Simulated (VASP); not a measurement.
# HgTe (F-43m) in VASP: single point with PBEsol

Aim: the single point of HgTe with PBEsol.

All numbers are computed with VASP 6.6.1; they aren't measurements. Logs are shortened: lines on timing, memory, paths and dates and some standing lists are left out, and cuts for length are marked.

### Step 1. The cell of the first run

It takes space group F-43m (No. 216, cubic). The conventional cell has a = 6.512 Å, b = 6.512 Å, c = 6.512 Å, α = 90.00°, β = 90.00°, γ = 90.00°. Hg (site symmetry -43m) has 4 Te at 2.82 Å within 3.7 Å. Within 3.7 Å of Te (site symmetry -43m) lie 4 Hg at 2.82 Å.

### Step 2. Single point, PBEsol

File INCAR:

```
SYSTEM = HgTe
PREC = Accurate
ENCUT = 500
EDIFF = 1E-6
ISMEAR = 0
SIGMA = 0.1
LREAL = .False.
LASPH = .True.
NELM = 120
ALGO = Normal
ISIF = 2
LWAVE = .False.
LCHARG = .False.
GGA = PS
NBANDS = 16
GGA_COMPAT = .False.
```

File KPOINTS:

```
Automatic mesh
0
Gamma
  9 9 9
  0 0 0
```

File POSCAR:

```
HgTe
1.0
    4.6045184590      0.0000000000      0.0000000000
   -2.3022592295      3.9876299577      0.0000000000
    2.3022592295     -1.3292099859      3.7595735786
Hg Te
1 1
Direct
    0.0000000000      0.0000000000      0.0000000000
    0.7500000000      0.2500000000      0.7500000000
```

Potentials or basis: VASP PAW PBE potentials, release 64 (Hg, Te).

Command:

```bash
$ cat potpaw_PBE.64/Hg/POTCAR potpaw_PBE.64/Te/POTCAR > POTCAR
$ mpirun -np 1 vasp_std > vasp.out
```

OUTCAR:

```text
SYSTEM = HgTe
   PREC = Accurate
   ENCUT = 500
   EDIFF = 1E-6
   ISMEAR = 0
   LREAL = .False.
   LASPH = .True.
   NELM = 120
   ISIF = 2
   GGA = PS

 ion  position               nearest neighbor table
   1  0.000  0.000  0.000-   2 2.82   2 2.82   2 2.82   2 2.82
   2  0.750  0.250  0.750-   1 2.82   1 2.82   1 2.82   1 2.82

  LATTYP: Found a face centered cubic cell.
 ALAT       =     6.5117724529

  Lattice vectors:

 A1 = (   2.3022592295,  -3.9876299577,   0.0000000000)
 A2 = (   4.6045184590,  -0.0000000000,   0.0000000000)
 A3 = (   2.3022592295,  -1.3292099859,   3.7595735786)

Analysis of symmetry for initial positions (statically):
=====================================================================
 Subroutine PRICEL returns:
 Original cell was already a primitive cell.

 Routine SETGRP: Setting up the symmetry group for a
 face centered cubic supercell.

 Subroutine GETGRP returns: Found 24 space group operations
 (whereof 24 operations were pure point group operations)
 out of a pool of 48 trial point group operations.

The static configuration has the point symmetry T_d .

Analysis of symmetry for dynamics (positions and initial velocities):
=====================================================================
 Subroutine PRICEL returns:
 Original cell was already a primitive cell.

 Routine SETGRP: Setting up the symmetry group for a
 face centered cubic supercell.

 Subroutine GETGRP returns: Found 24 space group operations
 (whereof 24 operations were pure point group operations)
 out of a pool of 48 trial point group operations.

The dynamic configuration has the point symmetry T_d .

 Subroutine INISYM returns: Found 24 space group operations
 (whereof 24 operations are pure point group operations),
 and found     1 'primitive' translations

----------------------------------------------------------------------------------------

                                     Primitive cell

  volume of cell :      69.0300

  direct lattice vectors                    reciprocal lattice vectors
     4.604518459  0.000000000  0.000000000     0.217177976  0.125387763 -0.088662537
    -2.302259230  3.987629958  0.000000000     0.000000000  0.250775526  0.088662537
     2.302259230 -1.329209986  3.759573579     0.000000000  0.000000000  0.265987612

  length of vectors
     4.604518459  4.604518459  4.604518459     0.265987612  0.265987612  0.265987612

  position of ions in fractional coordinates (direct lattice)
     0.000000000  0.000000000  0.000000000
     0.750000000  0.250000000  0.750000000

  ion indices of the primitive-cell ions
   primitive index   ion index
                 1           1
                 2           2

----------------------------------------------------------------------------------------

 KPOINTS: Automatic mesh

Automatic generation of k-mesh.
 Grid dimensions read from file:
 generate k-points for:    9    9    9

 Generating k-lattice:

  Cartesian coordinates                     Fractional coordinates (reciprocal lattice)
     0.024130886  0.013931974 -0.009851393     0.111111111  0.000000000 -0.000000000
     0.000000000  0.027863947  0.009851393     0.000000000  0.111111111  0.000000000
     0.000000000  0.000000000  0.029554179     0.000000000  0.000000000  0.111111111

  Length of vectors
     0.029554179  0.029554179  0.029554179

  Shift w.r.t. Gamma in fractional coordinates (k-lattice)
     0.000000000  0.000000000  0.000000000

 Subroutine IBZKPT returns following result:
 ===========================================

 Found     35 irreducible k-points:

 Following reciprocal coordinates:
            Coordinates               Weight
  0.000000  0.000000  0.000000      1.000000
  0.111111  0.000000  0.000000      8.000000
  0.222222 -0.000000  0.000000      8.000000
  0.333333 -0.000000  0.000000      8.000000
  0.444444 -0.000000  0.000000      8.000000
  0.111111  0.111111  0.000000     12.000000
[... 16 lines left out ...]
 -0.333333  0.333333 -0.000000      6.000000
  0.444444  0.444444  0.000000     12.000000
 [... further k-points ...]
   k-points           NKPTS =     35   k-points in BZ     NKDIM =     35   number of bands    NBANDS=     16
   number of dos      NEDOS =    301   number of ions     NIONS =      2
   total plane-waves  NPLWV =  46656
   dimension x,y,z NGX =    36 NGY =   36 NGZ =   36
   dimension x,y,z NGXF=    72 NGYF=   72 NGZF=   72
   ions per type =               1   1
   NGX,Y,Z   is equivalent  to a cutoff of  13.00, 13.00, 13.00 a.u.
   NGXF,Y,Z  is equivalent  to a cutoff of  26.00, 26.00, 26.00 a.u.
 SYSTEM =  HgTe
   PREC   = accura    normal or accurate (medium, high low for compatibility)
   ISTART =      0    job   : 0-new  1-cont  2-samecut
   ICHARG =      2    charge: 1-file 2-atom 10-const
   ISPIN  =      1    spin polarized calculation?
   LNONCOLLINEAR =      F non collinear calculations
   LSORBIT =      F    spin-orbit coupling
   LASPH  =      T    aspherical Exc in radial PAW
   ENCUT  =  500.0 eV  36.75 Ry    6.06 a.u.   8.40  8.40  8.40*2*pi/ulx,y,z
   NELM   =    120;   NELMIN=  2; NELMDL= -5     # of ELM steps
   EDIFF  = 0.1E-05   stopping-criterion for ELM
   LREAL  =      F    real-space projection
   EDIFFG = 0.1E-04   stopping-criterion for IOM
   NSW    =      0    number of steps for IOM
   IBRION =     -1    ionic relax: 0-MD 1-quasi-New 2-CG
   NFREE  =      0    steps in history (QN), initial steepest desc. (CG)
   ISIF   =      2    stress and relaxation
   ISYM   =      2    0-nonsym 1-usesym 2-fastsym
   POTIM  = 0.5000    time-step for ionic-motion
   TEBEG  =    0.0;   TEEND  =   0.0 temperature during run
   PSTRESS=    0.0 pullay stress
   NELECT =      18.0000    total number of electrons
   NUPDOWN=      -1.0000    fix difference up-down
   EMIN   =  10.00;   EMAX   =-10.00  energy-range for DOS
   EFERMI =   0.00;   METHOD = LEGACY
   ISMEAR =     0;   SIGMA  =   0.10  broadening in eV -4-tet -1-fermi 0-gaus
   EFERMI_NEDOS =   21; number of points for ismear=-14 and -15
   IALGO  =     38    algorithm
   IMIX   =      4    mixing-type and parameters
     AMIX     =   0.40;   BMIX     =  1.00
     AMIX_MAG =   1.60;   BMIX_MAG =  1.00
  volume/ion in A,a.u.               =      34.51       232.92
  Fermi-wavevector in a.u.,A,eV,Ry     =   1.045891  1.976447 14.883251  1.093888
  Thomas-Fermi vector in A             =   2.180706
   LORBIT       =      0    0 simple, 1 ext, 2 COOP (PROOUT), +10 PAW based schemes
   GGA     = PS    functional components
   LHFCALC =     F    Hartree Fock is set to
   AEXX    =    0.0000 exact exchange contribution
   IVDW    =     0    specifies the selected vdW correction
   LEPSILON=     F    determine dielectric tensor
   LRPA    =     F    only Hartree local field effects (RPA)
 non-spin polarized calculation
 Gauss-broadening in eV      SIGMA  =   0.10
  energy-cutoff  :      500.00
  volume of cell :       69.03
 maximum number of plane-waves:      1807
 NGX is ok and might be reduce to    36

 number of electron      18.0000002 magnetization

 Free energy of the ion-electron system (eV)
  ---------------------------------------------------
  ext. energy  EPLUGINS =         0.00000000
  ---------------------------------------------------
  free energy    TOTEN  =        -4.37630827 eV

  energy without entropy =       -4.37604264  energy(sigma->0) =       -4.37617546

 E-fermi :   2.7597     XC(G=0):  -8.8366

 val. band max:        2.7213778859   @ k =   0.0000   0.0000   0.0000
 cond. band min:       3.2587325605   @ k =   0.1111   0.0000   0.0000
 fundamental gap:      0.5373546746
 Fermi energy:         2.7597122600

 k-point     1 :       0.0000    0.0000    0.0000
  band No.  band energies     occupation
      1      -9.1452      2.00000
      2      -4.4966      2.00000
      3      -4.4966      2.00000
      4      -4.4966      2.00000
      5      -3.9874      2.00000
      6      -3.9874      2.00000
[... 8 lines left out ...]
     15      12.2267      0.00000
     16      12.2267      0.00000

 k-point     2 :       0.1111    0.0000    0.0000
  band No.  band energies     occupation
      1      -9.0861      2.00000
      2      -4.4801      2.00000
      3      -4.4801      2.00000
      4      -4.4753      2.00000
      5      -3.9891      2.00000
      6      -3.9891      2.00000
[... 8 lines left out ...]
     15      11.4785      0.00000
     16      11.4785      0.00000

 k-point     3 :       0.2222   -0.0000    0.0000
  band No.  band energies     occupation
      1      -8.9303      2.00000
      2      -4.4407      2.00000
      3      -4.4407      2.00000
      4      -4.3849      2.00000
      5      -3.9896      2.00000
      6      -3.9896      2.00000
[... 8 lines left out ...]
     15      11.1401      0.00000
     16      11.1401      0.00000

 k-point     4 :       0.3333   -0.0000    0.0000
  band No.  band energies     occupation
      1      -8.7422      2.00000
      2      -4.4017      2.00000
      3      -4.4017      2.00000
      4      -4.1630      2.00000
      5      -3.9813      2.00000
      6      -3.9813      2.00000
[... 8 lines left out ...]
     15      11.5309      0.00000
     16      11.5309      0.00000
[... 324 lines left out ...]
 k-point    22 :      -0.4444    0.3333    0.0000
  band No.  band energies     occupation
      1      -8.4920      2.00000
      2      -4.3296      2.00000
      3      -4.2265      2.00000
      4      -4.1979      2.00000
      5      -3.9394      2.00000
      6      -3.7933      2.00000
[... 8 lines left out ...]
     15      13.0765      0.00000
     16      14.1573      0.00000

 k-point    23 :      -0.3333    0.3333   -0.0000
  band No.  band energies     occupation
      1      -8.6028      2.00000
      2      -4.3637      2.00000
      3      -4.2649      2.00000
      4      -4.2649      2.00000
      5      -3.9484      2.00000
      6      -3.9424      2.00000
[... 8 lines left out ...]
     15      12.7356      0.00000
     16      14.1436      0.00000

 k-point    24 :       0.4444    0.4444    0.0000
  band No.  band energies     occupation
      1      -8.4027      2.00000
      2      -4.3132      2.00000
      3      -4.1817      2.00000
      4      -4.1617      2.00000
      5      -3.9356      2.00000
      6      -3.5272      2.00000
[... 8 lines left out ...]
     15      13.0510      0.00000
     16      13.9865      0.00000

 [... further k-points ...]
[... 5 lines left out ...]
  --------------------------------------------------------------------------------------
  -------------------------------------------------------------------------------------
  Total        0.0314237      0.0314237      0.0314237     -0.0000000      0.0000000     -0.0000000
  in kB        0.7293406      0.7293406      0.7293406     -0.0000000      0.0000000     -0.0000000
  external PRESSURE =       0.7293406 kB  Pullay stress =       0.0000000 kB

 VOLUME and BASIS-vectors are now :
 -----------------------------------------------------------------------------
  energy-cutoff  :      500.00
  volume of cell :       69.03
      direct lattice vectors                 reciprocal lattice vectors
     4.604518459  0.000000000  0.000000000     0.217177976  0.125387763 -0.088662537
    -2.302259230  3.987629958  0.000000000     0.000000000  0.250775526  0.088662537
     2.302259230 -1.329209986  3.759573579     0.000000000  0.000000000  0.265987612

 POSITION                                       TOTAL-FORCE (eV/Angst)
 -----------------------------------------------------------------------------------
      0.00000      0.00000      0.00000         0.000000     -0.000000      0.000000
      4.60452      0.00000      2.81968        -0.000000      0.000000     -0.000000
 -----------------------------------------------------------------------------------
    total drift:                                0.000000     -0.000000      0.000000

  FREE ENERGIE OF THE ION-ELECTRON SYSTEM (eV)
  ---------------------------------------------------
  free  energy   TOTEN  =        -4.3763082705 eV

  energy  without entropy=       -4.3760426443  energy(sigma->0) =       -4.37617546
```

Wall time 30 s (1 thread of AMD EPYC 7R43 (Zen 3), shared host); peak memory 0.18 GiB.

Results:

| Item | Value |
| --- | --- |
| Free energy | -4.3763 eV |
| Pressure | 0.1 GPa |
| Band gap on the k mesh | zero (filled and empty bands touch) |

Levels at points of the mesh, in eV from the Fermi level:
| k point | band 5 | band 6 | band 7 | band 8 | band 9 | band 10 | band 11 | band 12 | band 13 | band 14 |
| --- | --- | --- | --- | --- | --- | --- | --- | --- | --- | --- |
| (0.00, 0.00, 0.00) | -6.75 | -6.75 | -0.90 | -0.04 | -0.04 | -0.04 | 4.18 | 4.18 | 4.18 | 6.28 |

Caveat: semilocal functionals underestimate gaps, and a narrow one can read as zero; the PAW data sets were made with another functional, which shifts forces and pressure a little; spin-orbit coupling is left out, which moves the levels of the heavy elements.

The gap in the log of VASP goes by the Fermi energy; the results here count the filled bands.